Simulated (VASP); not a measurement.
Wanted: the native input for a VASP 6.6.1 run.

| Quantity | Value |
| --- | --- |
| Task | single point |
| Functional | PBEsol |
| Potentials or basis | VASP PAW PBE potentials, release 64 (Te) |
| Cutoff | 500 eV |
| k mesh | 5 × 5 × 5 |
| Occupations | methfessel-paxton, width 0.1 eV |
| Spin | no spin polarisation |
| Dipole correction | no |
| Further INCAR settings | ALGO = Normal; EDIFF = 1e-06; NBANDS = 9 |

The structure of Te lies in POSCAR:

```
Te
1.0
    0.0000000000      2.9723950000      2.9723950000
    2.9723950000      0.0000000000      2.9723950000
    2.9723950000      2.9723950000      0.0000000000
Te
1
Direct
    0.5000000000      0.5000000000      0.5000000000
```

The input as run:

INCAR

```
SYSTEM = Te
ALGO = Normal
EDIFF = 1E-6
ENCUT = 500
GGA = PS
GGA_COMPAT = .False.
ISIF = 2
ISMEAR = 1
LASPH = .True.
LCHARG = .True.
LELF = .True.
LREAL = .False.
LVHAR = .True.
LWAVE = .False.
NBANDS = 9
NELM = 120
PREC = Accurate
SIGMA = 0.1
```

KPOINTS

```
k-points
0
Gamma
  5 5 5
  0 0 0
```

Potentials or basis: VASP PAW PBE potentials, release 64 (Te).

Command:

```console
$ cat potpaw_PBE.64/Te/POTCAR > POTCAR
$ mpirun -np 1 vasp_std > vasp.out
```

Results of the run:

```json
{
  "Pressure": "-7.8 GPa",
  "Band gap on the k mesh": "zero (band 3 reaches 2.12 eV, above the bottom of band 4 at 0.88 eV)"
}
```

Caveat: the k points lie up to 0.37 Å⁻¹ apart; the PAW data sets were made with another functional, which shifts forces and pressure a little; spin-orbit coupling is left out, which moves the levels of the heavy elements.

It took 9.1 s on 1 thread of Intel Xeon 8259CL (shared host), peak memory 0.17 GiB.
